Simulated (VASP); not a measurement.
# LuIn2BrO2 (P4/mmm) in VASP: relaxation of cell and atoms with PBE

Aim: the relaxation of cell and atoms of LuIn2BrO2 with PBE.

All numbers are computed with VASP 6.6.1; they aren't measurements. Logs are shortened: lines on timing, memory, paths and dates and some standing lists are left out, and cuts for length are marked.

### Step 1. The cell of the first run

It takes space group P4/mmm (No. 123, tetragonal). Conventional cell: a = 4.424 Å, b = 4.424 Å, c = 5.817 Å, α = 90.00°, β = 90.00°, γ = 90.00°. Within 3.8 Å of Lu (site symmetry 4/mmm) lie 2 Br at 2.91 Å and 8 In at 3.40 Å and 8 O at 3.65 Å. In (site symmetry 4mm) has 2 In at 2.67 to 3.15 Å and 4 O at 2.71 Å and 4 Lu at 3.40 Å and 4 Br at 3.50 Å within 3.6 Å. Br (site symmetry 4/mmm) has 4 O at 2.21 Å and 2 Lu at 2.91 Å within 3.0 Å. O (site symmetry mmm) has 2 Br at 2.21 Å and 4 In at 2.71 Å within 2.9 Å.

The cell was generated, and may not be a known phase.

### Step 2. Relaxation of cell and atoms, PBE

INCAR reads:

```
ALGO     = Normal         # electronic algorithm
EDIFF    = 1E-7           # SCF threshold, eV
EDIFFG   = -0.08          # ionic threshold
ENCUT    = 600            # plane-wave cutoff, eV
GGA      = PE             # functional
GGA_COMPAT= F            
IBRION   = 2              # ionic algorithm
ISIF     = 3              # what is computed and relaxed
ISMEAR   = 0              # smearing method
LASPH    = T              # aspherical terms in the spheres
LCHARG   = F              # write CHGCAR
LREAL    = F              # projectors in reciprocal space
LWAVE    = F              # write WAVECAR
NELM     = 120            # most SCF steps
NELMIN   = 4            
NSW      = 36             # ionic steps
PREC     = Accurate       # precision mode
SIGMA    = 0.15           # smearing width, eV
```

KPOINTS reads:

```
k-points
0
Gamma
  3 3 2
```

POSCAR reads:

```
LuIn2BrO2
1.0
    4.4242836900      0.0000000000      0.0000000000
    0.0000000000      4.4242836900      0.0000000000
    0.0000000000      0.0000000000      5.8173568400
Lu In Br O
1 2 1 2
Direct
    0.0000000000      0.0000000000      0.5000000000
    0.5000000000      0.5000000000      0.2703779900
    0.5000000000      0.5000000000      0.7296220100
    0.0000000000      0.0000000000      0.0000000000
    0.0000000000      0.5000000000      0.0000000000
    0.5000000000      0.0000000000      0.0000000000
```

Potentials or basis: VASP PAW PBE potentials, release 64 (Lu, In_d, Br, O).

The run is started by

```bash
$ cat potpaw_PBE.64/Lu/POTCAR potpaw_PBE.64/In_d/POTCAR potpaw_PBE.64/Br/POTCAR potpaw_PBE.64/O/POTCAR > POTCAR
$ mpirun -np 1 vasp_std > vasp.out
```

OUTCAR:

```text
EDIFF = 1E-7
   EDIFFG = -0.08
   ENCUT = 600
   GGA = PE
   IBRION = 2
   ISIF = 3
   ISMEAR = 0
   LASPH = T
   LREAL = F
   NELM = 120
   NELMIN = 4
   NSW = 36
   PREC = Accurate

 ion  position               nearest neighbor table
   1  0.000  0.000  0.500-   4 2.91   4 2.91   2 3.40   3 3.40   2 3.40   3 3.40   2 3.40   3 3.40
                             2 3.40   3 3.40
   2  0.500  0.500  0.270-   3 2.67   5 2.71   6 2.71   6 2.71   5 2.71   3 3.15   1 3.40   1 3.40
                             1 3.40   1 3.40
   3  0.500  0.500  0.730-   2 2.67   5 2.71   6 2.71   6 2.71   5 2.71   2 3.15   1 3.40   1 3.40
                             1 3.40   1 3.40
   4  0.000  0.000  0.000-   5 2.21   6 2.21   5 2.21   6 2.21   1 2.91   1 2.91
   5  0.000  0.500  0.000-   4 2.21   4 2.21   2 2.71   3 2.71   2 2.71   3 2.71
   6  0.500  0.000  0.000-   4 2.21   4 2.21   2 2.71   2 2.71   3 2.71   3 2.71

  LATTYP: Found a simple tetragonal cell.
 ALAT       =     4.4242836900
 C/A-ratio  =     1.3148697614

  Lattice vectors:

 A1 = (   4.4242836900,   0.0000000000,   0.0000000000)
 A2 = (   0.0000000000,   4.4242836900,   0.0000000000)
 A3 = (   0.0000000000,   0.0000000000,   5.8173568400)

Analysis of symmetry for initial positions (statically):
=====================================================================
 Subroutine PRICEL returns:
 Original cell was already a primitive cell.

 Routine SETGRP: Setting up the symmetry group for a
 simple tetragonal supercell.

 Subroutine GETGRP returns: Found 16 space group operations
 (whereof 16 operations were pure point group operations)
 out of a pool of 16 trial point group operations.

The static configuration has the point symmetry D_4h.

Analysis of symmetry for dynamics (positions and initial velocities):
=====================================================================
 Subroutine PRICEL returns:
 Original cell was already a primitive cell.

 Routine SETGRP: Setting up the symmetry group for a
 simple tetragonal supercell.

 Subroutine GETGRP returns: Found 16 space group operations
 (whereof 16 operations were pure point group operations)
 out of a pool of 16 trial point group operations.

The dynamic configuration has the point symmetry D_4h.

 Subroutine INISYM returns: Found 16 space group operations
 (whereof 16 operations are pure point group operations),
 and found     1 'primitive' translations

----------------------------------------------------------------------------------------

                                     Primitive cell

  volume of cell :     113.8706

  direct lattice vectors                    reciprocal lattice vectors
     4.424283690  0.000000000  0.000000000     0.226025289  0.000000000  0.000000000
     0.000000000  4.424283690  0.000000000     0.000000000  0.226025289  0.000000000
     0.000000000  0.000000000  5.817356840     0.000000000  0.000000000  0.171899374

  length of vectors
     4.424283690  4.424283690  5.817356840     0.226025289  0.226025289  0.171899374

  position of ions in fractional coordinates (direct lattice)
     0.000000000  0.000000000  0.500000000
     0.500000000  0.500000000  0.270377990
     0.500000000  0.500000000  0.729622010
     0.000000000  0.000000000  0.000000000
     0.000000000  0.500000000  0.000000000
     0.500000000  0.000000000  0.000000000

  ion indices of the primitive-cell ions
   primitive index   ion index
                 1           1
                 2           2
                 3           3
                 4           4
                 5           5
                 6           6

----------------------------------------------------------------------------------------

 KPOINTS: k-points

Automatic generation of k-mesh.
 Grid dimensions read from file:
 generate k-points for:    3    3    2

 Generating k-lattice:

  Cartesian coordinates                     Fractional coordinates (reciprocal lattice)
     0.075341763  0.000000000  0.000000000     0.333333333  0.000000000  0.000000000
     0.000000000  0.075341763  0.000000000     0.000000000  0.333333333  0.000000000
     0.000000000  0.000000000  0.085949687     0.000000000  0.000000000  0.500000000

  Length of vectors
     0.075341763  0.075341763  0.085949687

  Shift w.r.t. Gamma in fractional coordinates (k-lattice)
     0.000000000  0.000000000  0.000000000

 Subroutine IBZKPT returns following result:
 ===========================================

 Found      6 irreducible k-points:

 Following reciprocal coordinates:
            Coordinates               Weight
  0.000000  0.000000  0.000000      1.000000
  0.333333  0.000000  0.000000      4.000000
  0.333333  0.333333  0.000000      4.000000
  0.000000  0.000000  0.500000      1.000000
  0.333333  0.000000  0.500000      4.000000
  0.333333  0.333333  0.500000      4.000000
   k-points           NKPTS =      6   k-points in BZ     NKDIM =      6   number of bands    NBANDS=     42
   number of dos      NEDOS =    301   number of ions     NIONS =      6
   total plane-waves  NPLWV =  62208
   dimension x,y,z NGX =    36 NGY =   36 NGZ =   48
   dimension x,y,z NGXF=    72 NGYF=   72 NGZF=   96
   ions per type =               1   2   1   2
   NGX,Y,Z   is equivalent  to a cutoff of  13.53, 13.53, 13.72 a.u.
   NGXF,Y,Z  is equivalent  to a cutoff of  27.05, 27.05, 27.43 a.u.
 SYSTEM =  unknown system
   PREC   = accura    normal or accurate (medium, high low for compatibility)
   ISTART =      0    job   : 0-new  1-cont  2-samecut
   ICHARG =      2    charge: 1-file 2-atom 10-const
   ISPIN  =      1    spin polarized calculation?
   LNONCOLLINEAR =      F non collinear calculations
   LSORBIT =      F    spin-orbit coupling
   LASPH  =      T    aspherical Exc in radial PAW
   ENCUT  =  600.0 eV  44.10 Ry    6.64 a.u.   8.84  8.84 11.62*2*pi/ulx,y,z
   NELM   =    120;   NELMIN=  4; NELMDL= -5     # of ELM steps
   EDIFF  = 0.1E-06   stopping-criterion for ELM
   LREAL  =      F    real-space projection
   EDIFFG = -.8E-01   stopping-criterion for IOM
   NSW    =     36    number of steps for IOM
   IBRION =      2    ionic relax: 0-MD 1-quasi-New 2-CG
   NFREE  =      1    steps in history (QN), initial steepest desc. (CG)
   ISIF   =      3    stress and relaxation
   ISYM   =      2    0-nonsym 1-usesym 2-fastsym
   POTIM  = 0.5000    time-step for ionic-motion
   TEBEG  =    0.0;   TEEND  =   0.0 temperature during run
   PSTRESS=    0.0 pullay stress
   NELECT =      70.0000    total number of electrons
   NUPDOWN=      -1.0000    fix difference up-down
   EMIN   =  10.00;   EMAX   =-10.00  energy-range for DOS
   EFERMI =   0.00;   METHOD = LEGACY
   ISMEAR =     0;   SIGMA  =   0.15  broadening in eV -4-tet -1-fermi 0-gaus
   EFERMI_NEDOS =   21; number of points for ismear=-14 and -15
   IALGO  =     38    algorithm
   IMIX   =      4    mixing-type and parameters
     AMIX     =   0.40;   BMIX     =  1.00
     AMIX_MAG =   1.60;   BMIX_MAG =  1.00
  volume/ion in A,a.u.               =      18.98       128.07
  Fermi-wavevector in a.u.,A,eV,Ry     =   1.391993  2.630485 26.363244  1.937644
  Thomas-Fermi vector in A             =   2.515778
   LORBIT       =      0    0 simple, 1 ext, 2 COOP (PROOUT), +10 PAW based schemes
   GGA     = PE    functional components
   LHFCALC =     F    Hartree Fock is set to
   AEXX    =    0.0000 exact exchange contribution
   IVDW    =     0    specifies the selected vdW correction
   LEPSILON=     F    determine dielectric tensor
   LRPA    =     F    only Hartree local field effects (RPA)
 conjugate gradient relaxation of ions
 non-spin polarized calculation
 Gauss-broadening in eV      SIGMA  =   0.15
  energy-cutoff  :      600.00
  volume of cell :      113.87
 maximum number of plane-waves:      3816
 NGX is ok and might be reduce to    36

--------------------------------------- Ionic step        1  -------------------------------------------

 number of electron      69.9999976 magnetization

 Free energy of the ion-electron system (eV)
  ---------------------------------------------------
  ext. energy  EPLUGINS =         0.00000000
  ---------------------------------------------------
  free energy    TOTEN  =       -20.45009398 eV

  energy without entropy =      -20.35228509  energy(sigma->0) =      -20.40118953

------------------------ aborting loop because EDIFF is reached ----------------------------------------

  FORCE on cell =-STRESS in cart. coord.  units (eV):
  Direction    XX          YY          ZZ          XY          YZ          ZX
  --------------------------------------------------------------------------------------
  -------------------------------------------------------------------------------------
  Total        3.0590080      3.0590080      5.2044803      0.0000000      0.0000000     -0.0000000
  in kB       43.0407233     43.0407233     73.2278555      0.0000000      0.0000000     -0.0000000
  external PRESSURE =      53.1031007 kB  Pullay stress =       0.0000000 kB
[... 185 lines left out ...]
  energy  without entropy=      -20.8727325841  energy(sigma->0) =      -20.90359398

--------------------------------------- Ionic step        6  -------------------------------------------

 number of electron      70.0000030 magnetization

 Free energy of the ion-electron system (eV)
  ---------------------------------------------------
  ext. energy  EPLUGINS =         0.00000000
  ---------------------------------------------------
  free energy    TOTEN  =       -20.93823032 eV

  energy without entropy =      -20.88019274  energy(sigma->0) =      -20.90921153

 E-fermi :   4.9818     XC(G=0): -10.2047

 val. band max:        4.8983767694   @ k =   0.3333   0.0000   0.0000
 cond. band min:       5.0096759540   @ k =   0.3333   0.3333   0.5000
 fundamental gap:      0.1112991846
 Fermi energy:         4.9817514320

 k-point     1 :       0.0000    0.0000    0.0000
  band No.  band energies     occupation
      1     -53.0566      2.00000
      2     -23.6491      2.00000
      3     -23.6307      2.00000
      4     -23.6307      2.00000
      5     -13.9228      2.00000
      6     -12.2385      2.00000
[... 292 lines left out ...]
  FREE ENERGIE OF THE ION-ELECTRON SYSTEM (eV)
  ---------------------------------------------------
  free  energy   TOTEN  =       -20.9382303235 eV

  energy  without entropy=      -20.8801927444  energy(sigma->0) =      -20.90921153

 reached required accuracy - stopping structural energy minimisation
```

Wall time 9 min (1 thread of Intel Xeon 8481C, shared host); peak memory 0.27 GiB.

Results:

```yaml
Free_energy: -20.9382 eV
Relaxed_volume: 20.85 Å³/atom
Relaxed_cell: a = 4.558 Å, b = 4.558 Å, c = 6.022 Å, α = 90.00°, β = 90.00°, γ = 90.00°
Space_group_after_relaxing_to_0.1_Å: P4/mmm (No. 123)
Energy_gained_by_relaxing: 81.4 meV/atom
Ionic_steps: 6
Pressure_after_relaxing: 0.1 GPa
Largest_force_after_relaxing: 0.030 eV/Å
Band_gap_on_the_k_mesh: zero (bands 35 and 36 overlap by 1.55 eV)
```

Forces on the atoms (eV/Å):
```
Lu   0.000  0.000  0.000
In   0.000  0.000  0.030
In   0.000  0.000 -0.030
Br   0.000  0.000  0.000
O    0.000  0.000  0.000
O    0.000  0.000  0.000
```

The path:
```
step  energy change (eV)  largest force (eV/Å)  pressure (GPa)  volume (Å³)
   1              0.0000                2.0186            5.31       113.87
   2             -0.4187                0.8177           -0.40       124.54
   3             -0.4360                0.6091           -1.47       127.53
   4             -0.4832                0.1150            0.02       124.96
   5             -0.4844                0.0118            0.34       124.50
   6             -0.4881                0.0299            0.13       125.11
```

Final structure:
```cif
data_structure
_symmetry_space_group_name_H-M 'P 1'
_symmetry_Int_Tables_number 1
_cell_length_a 4.5580
_cell_length_b 4.5580
_cell_length_c 6.0223
_cell_angle_alpha 90.000
_cell_angle_beta 90.000
_cell_angle_gamma 90.000
_cell_volume 125.11
loop_
_atom_site_label
_atom_site_type_symbol
_atom_site_fract_x
_atom_site_fract_y
_atom_site_fract_z
_atom_site_occupancy
Lu1 Lu 0.00000 0.00000 0.50000 1
In1 In 0.50000 0.50000 0.24059 1
In2 In 0.50000 0.50000 0.75941 1
Br1 Br 0.00000 0.00000 0.00000 1
O1 O 0.00000 0.50000 0.00000 1
O2 O 0.50000 0.00000 0.00000 1
```

Levels at points of the mesh, in eV from the Fermi level:
```
           k point  band 32  band 33  band 34  band 35  band 36  band 37  band 38  band 39
(0.00, 0.00, 0.00)    -2.30    -1.22     0.30     0.32     0.86     0.86     1.45     1.90
(0.00, 0.00, 0.50)    -2.46    -1.69     0.60     1.45     1.45     1.54     1.54     1.92
```

Caveat: the k points lie up to 0.52 Å⁻¹ apart in the final cell, too coarse for converged energies and pressures of a metal; spin-orbit coupling is left out, which moves the levels of the heavy elements.

The gap in the log of VASP goes by the Fermi energy; the results here count the filled bands.